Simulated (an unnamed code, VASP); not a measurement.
**GdN: VASP beside the unnamed code**

```
Gd N
1.0
     0.00000    2.50305    2.50305
     2.50305    0.00000    2.50305
     2.50305    2.50305    0.00000
Gd N
1 1
Direct
  0.00000 0.00000 0.00000
  0.50000 0.50000 0.50000
```

Alike in both runs: task single point; functional r2SCAN; k mesh 12 × 12 × 12; occupations gaussian, width 0.05 eV; collinear spin.

|  | VASP | unnamed code |
| --- | --- | --- |
| version | VASP 6.6.1 | unnamed code |
| potentials or method | VASP PAW PBE potentials, release 64 (Gd, N) | scalar-relativistic, plane waves, PAW |
| plane-wave cutoff (eV) | 520 | 500 |
| valence electrons in the cell | 23 | 23 |

VASP gave:

| Property | Result |
| --- | --- |
| gap on the k mesh at the Fermi level (eV) | none |
| pressure (GPa) | -3.0 |
| net moment per atom (μB) | 3.50 |
| size of the moment on the site where the two differ most (μB) | 6.79 |

**Question.** Which values does the unnamed code return?

**Answer.** gap on the k mesh at the Fermi level (eV): none; pressure (GPa): -3.0; net moment per atom (μB): 3.50; size of the moment on the site where the two differ most (μB): 6.93.

VASP's potentials were made for PBE, not for r2SCAN. Site moments also hang on the region over which each program counts them. A gap of «none» marks a metal or a gap that the smearing closes. The functional is the same, so the differences come from potentials, cutoffs and numerics. The unnamed code's warnings: stability check not made.

Spin-orbit coupling is off throughout.

Time and hardware:

|  | VASP | unnamed code |
| --- | --- | --- |
| wall time | not given | 5.6 s |
| run on | 1 core | 4 threads |
| processor | Intel Xeon 6975P-C (Granite Rapids) | AMD EPYC 7R43 (Zen 3) |
| launch command | `mpirun -np 1 vasp_std > vasp.out` | `dft run input.yaml --threads 4 --pin off --max-ram 10240MiB --backend cpu --events-out ev --progress --plain --runs-dir out` |

Each run was timed once on a shared host, so it is rough. A time includes anything else that the run computed. The unnamed code was a development build.
